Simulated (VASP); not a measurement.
Set up this calculation in VASP 6.6.1, as the native input.

| Item | Value |
| --- | --- |
| Task | relaxation of cell and atoms |
| Functional | PBE |
| Potentials or basis | VASP PAW PBE potentials, release 64 (Ga_d, B, Sb_d_GW) |
| Cutoff | 560 eV |
| k mesh | 3 × 3 × 6 |
| Occupations | gaussian, width 0.1 eV |
| Spin | no spin polarisation |
| Dipole correction | no |
| Further INCAR settings | ALGO = Normal; EDIFF = 1e-07; IBRION = 2; EDIFFG = -0.04; NSW = 90; ISIF = 3 |

The structure of Ga3BSb2 lies in POSCAR:

```
Ga3BSb2
1.0
    6.2862575700      0.0000000000      0.0000000000
   -3.1431287800      5.4440587500      0.0000000000
    0.0000000000      0.0000000000      3.4523768200
Ga B Sb
3 1 2
Direct
    0.0000000000      0.5000000000      0.5000000000
    0.5000000000      0.0000000000      0.5000000000
    0.5000000000      0.5000000000      0.5000000000
    0.0000000000      0.0000000000      0.0000000000
    0.6666666700      0.3333333300      0.0000000000
    0.3333333300      0.6666666700      0.0000000000
```

The cell was generated, and may not be a known phase.

These files were run (other wordings do the same):

INCAR

```
ALGO = Normal
EDIFF = 1E-7
EDIFFG = -0.04
ENCUT = 560
GGA = PE
GGA_COMPAT = F
IBRION = 2
ISIF = 3
ISMEAR = 0
LASPH = T
LCHARG = F
LREAL = F
LWAVE = F
NELM = 120
NELMIN = 4
NSW = 90
PREC = Accurate
SIGMA = 0.1
```

KPOINTS

```
k-points
0
Gamma
  3 3 6
```

Potentials or basis: VASP PAW PBE potentials, release 64 (Ga_d, B, Sb_d_GW).

The run is started by

```sh
$ cat potpaw_PBE.64/Ga_d/POTCAR potpaw_PBE.64/B/POTCAR potpaw_PBE.64/Sb_d_GW/POTCAR > POTCAR
$ mpirun -np 1 vasp_std > vasp.out
```

Results of the run:

```json
{
 "Relaxed volume": "22.66 Å³/atom",
 "Relaxed cell": "a = 5.345 Å, b = 5.345 Å, c = 5.493 Å, α = 90.00°, β = 90.00°, γ = 120.00°",
 "Space group after relaxing (to 0.1 Å)": "P6/mmm (No. 191)",
 "Energy gained by relaxing": "831.9 meV/atom",
 "Ionic steps": "22",
 "Pressure after relaxing": "0.0 GPa",
 "Band gap on the k mesh": "zero (bands 36 and 37 overlap by 2.52 eV)"
}
```

Caveat: the k points lie up to 0.45 Å⁻¹ apart in the final cell, too coarse for converged energies and pressures of a metal; the volume moved by over 15 % at a fixed basis, so the end points are rough; spin-orbit coupling is left out, which moves the levels of the heavy elements.

It took 45 min on 1 thread of AMD EPYC 7R43 64-Core Processor (Zen 3), on a shared host, peak memory 0.26 GiB.
